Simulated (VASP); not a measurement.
# Mo (P6_3/mmc) in VASP: notebook, part 2 of 2

VASP 6.6.1. Earlier steps stand in the parts before.

**3. Relaxation of cell and atoms, PBE**

This run uses another cell than the first one, of 15.82 Å³/atom.

The input, INCAR:

```
SYSTEM = Mo
PREC = Accurate ; ENCUT = 600
EDIFF = 1E-6 ; ISMEAR = -1
SIGMA = 0.08 ; LREAL = .False.
LASPH = .True. ; NELM = 60
ALGO = Normal ; ISIF = 3
LWAVE = .False. ; LCHARG = .False.
GGA = PE ; IBRION = 2
NSW = 60 ; EDIFFG = -0.005
```

The input, KPOINTS:

```
Automatic mesh
0
Gamma
  15 15 8
  0 0 0
```

The input, POSCAR:

```
Mo
1.0
    2.8252342238      0.0000000000      0.0000000000
   -1.4126171119      2.4467246095      0.0000000000
    0.0000000000      0.0000000000      4.5768794426
Mo
2
Direct
    0.3333333333      0.6666666667      0.2500000000
    0.6666666667      0.3333333333      0.7500000000
```

Potentials or basis: VASP PAW PBE potentials, release 64 (Mo_sv).

Run with:

```sh
$ cat potpaw_PBE.64/Mo_sv/POTCAR > POTCAR
$ mpirun -np 1 vasp_std > vasp.out
```

OUTCAR:

```text
SYSTEM = Mo
   PREC = Accurate
   ENCUT = 600
   EDIFF = 1E-6
   ISMEAR = -1
   LREAL = .False.
   LASPH = .True.
   NELM = 60
   ISIF = 3
   GGA = PE
   IBRION = 2
   NSW = 60
   EDIFFG = -0.005

 ion  position               nearest neighbor table
   1  0.333  0.667  0.250-   2 2.81   2 2.81   2 2.81   2 2.81   2 2.81   2 2.81
   2  0.667  0.333  0.750-   1 2.81   1 2.81   1 2.81   1 2.81   1 2.81   1 2.81

  LATTYP: Found a hexagonal cell.
 ALAT       =     2.8252342238
 C/A-ratio  =     1.6200000000

  Lattice vectors:

 A1 = (   2.8252342238,   0.0000000000,   0.0000000000)
 A2 = (  -1.4126171119,   2.4467246095,   0.0000000000)
 A3 = (   0.0000000000,   0.0000000000,   4.5768794426)

Analysis of symmetry for initial positions (statically):
=====================================================================
 Subroutine PRICEL returns:
 Original cell was already a primitive cell.

 Routine SETGRP: Setting up the symmetry group for a
 hexagonal supercell.

 Subroutine GETGRP returns: Found 24 space group operations
 (whereof 12 operations were pure point group operations)
 out of a pool of 24 trial point group operations.

The static configuration has the point symmetry D_3d.
 The point group associated with its full space group is D_6h.

Analysis of symmetry for dynamics (positions and initial velocities):
=====================================================================
 Subroutine PRICEL returns:
 Original cell was already a primitive cell.

 Routine SETGRP: Setting up the symmetry group for a
 hexagonal supercell.

 Subroutine GETGRP returns: Found 24 space group operations
 (whereof 12 operations were pure point group operations)
 out of a pool of 24 trial point group operations.

The dynamic configuration has the point symmetry D_3d.
 The point group associated with its full space group is D_6h.

 Subroutine INISYM returns: Found 24 space group operations
 (whereof 12 operations are pure point group operations),
 and found     1 'primitive' translations

----------------------------------------------------------------------------------------

                                     Primitive cell

  volume of cell :      31.6380

  direct lattice vectors                    reciprocal lattice vectors
     2.825234224  0.000000000  0.000000000     0.353952954  0.204354833  0.000000000
    -1.412617112  2.446724609  0.000000000     0.000000000  0.408709667  0.000000000
     0.000000000  0.000000000  4.576879443     0.000000000  0.000000000  0.218489478

  length of vectors
     2.825234224  2.825234224  4.576879443     0.408709667  0.408709667  0.218489478

  position of ions in fractional coordinates (direct lattice)
     0.333333333  0.666666667  0.250000000
     0.666666667  0.333333333  0.750000000

  ion indices of the primitive-cell ions
   primitive index   ion index
                 1           1
                 2           2

----------------------------------------------------------------------------------------

 KPOINTS: Automatic mesh

Automatic generation of k-mesh.
 Grid dimensions read from file:
 generate k-points for:   15   15    8

 Generating k-lattice:
[... 56 lines left out ...]
   ISPIN  =      1    spin polarized calculation?
   LNONCOLLINEAR =      F non collinear calculations
   LSORBIT =      F    spin-orbit coupling
   LASPH  =      T    aspherical Exc in radial PAW
   ENCUT  =  600.0 eV  44.10 Ry    6.64 a.u.   5.64  5.64  9.14*2*pi/ulx,y,z
   NELM   =     60;   NELMIN=  2; NELMDL= -5     # of ELM steps
   EDIFF  = 0.1E-05   stopping-criterion for ELM
   LREAL  =      F    real-space projection
   EDIFFG = -.5E-02   stopping-criterion for IOM
   NSW    =     60    number of steps for IOM
   IBRION =      2    ionic relax: 0-MD 1-quasi-New 2-CG
   NFREE  =      1    steps in history (QN), initial steepest desc. (CG)
   ISIF   =      3    stress and relaxation
   ISYM   =      2    0-nonsym 1-usesym 2-fastsym
   POTIM  = 0.5000    time-step for ionic-motion
   TEBEG  =    0.0;   TEEND  =   0.0 temperature during run
   PSTRESS=    0.0 pullay stress
   NELECT =      28.0000    total number of electrons
   NUPDOWN=      -1.0000    fix difference up-down
   EMIN   =  10.00;   EMAX   =-10.00  energy-range for DOS
   EFERMI =   0.00;   METHOD = LEGACY
   ISMEAR =    -1;   SIGMA  =   0.08  broadening in eV -4-tet -1-fermi 0-gaus
   EFERMI_NEDOS =   21; number of points for ismear=-14 and -15
   IALGO  =     38    algorithm
   IMIX   =      4    mixing-type and parameters
     AMIX     =   0.40;   BMIX     =  1.00
     AMIX_MAG =   1.60;   BMIX_MAG =  1.00
  volume/ion in A,a.u.               =      15.82       106.75
  Fermi-wavevector in a.u.,A,eV,Ry     =   1.571778  2.970229 33.612998  2.470486
  Thomas-Fermi vector in A             =   2.673311
   LORBIT       =      0    0 simple, 1 ext, 2 COOP (PROOUT), +10 PAW based schemes
   GGA     = PE    functional components
   LHFCALC =     F    Hartree Fock is set to
   AEXX    =    0.0000 exact exchange contribution
   IVDW    =     0    specifies the selected vdW correction
   LEPSILON=     F    determine dielectric tensor
   LRPA    =     F    only Hartree local field effects (RPA)
 conjugate gradient relaxation of ions
 non-spin polarized calculation
  energy-cutoff  :      600.00
  volume of cell :       31.64
 maximum number of plane-waves:      1093
 NGX is ok and might be reduce to    24

--------------------------------------- Ionic step        1  -------------------------------------------

 number of electron      28.0000003 magnetization

 Free energy of the ion-electron system (eV)
  ---------------------------------------------------
  ext. energy  EPLUGINS =         0.00000000
  ---------------------------------------------------
  free energy    TOTEN  =       -20.96108149 eV

  energy without entropy =      -20.89587375  energy(sigma->0) =      -20.92847762

------------------------ aborting loop because EDIFF is reached ----------------------------------------

  FORCE on cell =-STRESS in cart. coord.  units (eV):
  Direction    XX          YY          ZZ          XY          YZ          ZX
  --------------------------------------------------------------------------------------
  -------------------------------------------------------------------------------------
  Total        0.4075390      0.4075390      1.0985792     -0.0000000      0.0000000      0.0000000
  in kB       20.6381502     20.6381502     55.6330562     -0.0000000      0.0000000      0.0000000
  external PRESSURE =      32.3031189 kB  Pullay stress =       0.0000000 kB
[... 89 lines left out ...]
  FREE ENERGIE OF THE ION-ELECTRON SYSTEM (eV)
  ---------------------------------------------------
  free  energy   TOTEN  =       -20.9683358718 eV

  energy  without entropy=      -20.8997464788  energy(sigma->0) =      -20.93404118

[... ionic steps 4 to 10 ...]

--------------------------------------- Ionic step       11  -------------------------------------------

 number of electron      27.9999995 magnetization

------------------------ aborting loop because EDIFF is reached ----------------------------------------
[... 67 lines left out ...]
--------------------------------------- Ionic step       13  -------------------------------------------

 number of electron      27.9999995 magnetization

 Free energy of the ion-electron system (eV)
  ---------------------------------------------------
  ext. energy  EPLUGINS =         0.00000000
  ---------------------------------------------------
  free energy    TOTEN  =       -21.02682344 eV

  energy without entropy =      -20.97295692  energy(sigma->0) =      -20.99989018

 E-fermi :  11.7842     XC(G=0): -13.1889

 val. band max:       11.7777675277   @ k =   0.0667   0.0000   0.1250
 cond. band min:      11.7980355400   @ k =   0.2667   0.2667   0.2500
 fundamental gap:      0.0202680123
 Fermi energy:        11.7842385219

 k-point     1 :       0.0000    0.0000    0.0000
  band No.  band energies     occupation
      1     -49.0584      2.00000
      2     -48.9032      2.00000
      3     -23.6171      2.00000
      4     -22.5760      2.00000
      5     -22.4155      2.00000
      6     -22.4155      2.00000
[... 481 lines left out ...]
      5     -23.0110      2.00000
      6     -22.9996      2.00000
[... 10 lines left out ...]
     17      14.5853      0.00000
     18      15.1856      0.00000

 [... further k-points ...]

------------------------ aborting loop because EDIFF is reached ----------------------------------------

  FORCE on cell =-STRESS in cart. coord.  units (eV):
  Direction    XX          YY          ZZ          XY          YZ          ZX
  --------------------------------------------------------------------------------------
  -------------------------------------------------------------------------------------
  Total        0.0093140      0.0093140     -0.0055960     -0.0000000     -0.0000000      0.0000000
  in kB        0.4624080      0.4624080     -0.2778205     -0.0000000     -0.0000000      0.0000000
  external PRESSURE =       0.2156651 kB  Pullay stress =       0.0000000 kB
[... 17 lines left out ...]
  FREE ENERGIE OF THE ION-ELECTRON SYSTEM (eV)
  ---------------------------------------------------
  free  energy   TOTEN  =       -21.0268234431 eV

  energy  without entropy=      -20.9729569247  energy(sigma->0) =      -20.99989018

 reached required accuracy - stopping structural energy minimisation
```

OSZICAR:

```text
N       E                     dE             d eps       ncg     rms          rms(c)
DAV:   1     0.330021438294E+03    0.33002E+03   -0.19947E+04  4860   0.183E+03
DAV:   2    -0.127610337407E+02   -0.34278E+03   -0.33796E+03  5358   0.520E+02
DAV:   3    -0.219969628476E+02   -0.92359E+01   -0.88751E+01  6292   0.807E+01
DAV:   4    -0.221136063632E+02   -0.11664E+00   -0.11452E+00  5544   0.723E+00
[... 102 lines left out ...]
DAV:   1    -0.210273032928E+02   -0.50261E-03   -0.15445E-02  4860   0.127E+00    0.144E-01
DAV:   2    -0.210268930076E+02    0.41029E-03   -0.69140E-04  4926   0.246E-01    0.481E-02
DAV:   3    -0.210268255289E+02    0.67479E-04   -0.21017E-04  5860   0.123E-01    0.240E-02
DAV:   4    -0.210268237483E+02    0.17806E-05   -0.86229E-06  5054   0.271E-02    0.521E-03
DAV:   5    -0.210268234431E+02    0.30517E-06   -0.27154E-06  3762   0.151E-02
  13 F= -.21026823E+02 E0= -.20999890E+02  d E =-.254505E-03
```

It took 3.5 min on 1 thread of Intel Xeon 8481C, shared host; peak memory 0.23 GiB.

Results:

* Free energy: -21.0268 eV
* Relaxed volume: 16.14 Å³/atom
* Relaxed cell: a = 2.759 Å, b = 2.759 Å, c = 4.894 Å, α = 90.00°, β = 90.00°, γ = 120.00°
* Space group after relaxing (to 0.1 Å): P6_3/mmc (No. 194)
* Energy gained by relaxing: 32.9 meV/atom
* Ionic steps: 13
* Pressure after relaxing: 0.0 GPa
* Band gap on the k mesh: zero (bands 14 and 15 overlap by 1.85 eV)

The path:
```tsv
step	energy change (eV)	largest force (eV/Å)	pressure (GPa)	volume (Å³)
1	0.0000	0.0000	3.23	31.64
2	0.0087	0.0000	-7.01	33.12
3	-0.0073	0.0000	-1.10	32.23
4	-0.0270	0.0000	-1.72	32.36
5	-0.0579	0.0000	-2.45	32.70
6	-0.0611	0.0000	-2.49	32.58
7	-0.0629	0.0000	-2.54	32.62
8	-0.0326	0.0000	8.32	31.34
9	-0.0655	0.0000	-0.33	32.34
10	-0.0655	0.0000	-0.32	32.33
11	-0.0655	0.0000	-0.28	32.33
12	-0.0657	0.0000	0.14	32.25
13	-0.0657	0.0000	0.02	32.27
```

Final structure:
```xyz
2
Lattice="2.7594 0.0000 0.0000 -1.3797 2.3897 0.0000 0.0000 0.0000 4.8939" Properties=species:S:1:pos:R:3 pbc="T T T"
Mo    0.0000    1.5932    1.2235
Mo    1.3797    0.7966    3.6704
```

Levels at points of the mesh, in eV from the Fermi level:
| k point | band 10 | band 11 | band 12 | band 13 | band 14 | band 15 | band 16 | band 17 | band 18 |
| --- | --- | --- | --- | --- | --- | --- | --- | --- | --- |
| (0.00, 0.00, 0.00) | -4.69 | -1.68 | -0.63 | -0.63 | -0.13 | -0.13 | 0.62 | 1.44 | 1.44 |
| (0.00, 0.00, 0.50) | -5.12 | -1.86 | -1.86 | -0.60 | -0.60 | -0.60 | -0.60 | 2.71 | 2.71 |

The gap in the log of VASP goes by the Fermi energy; the results here count the filled bands.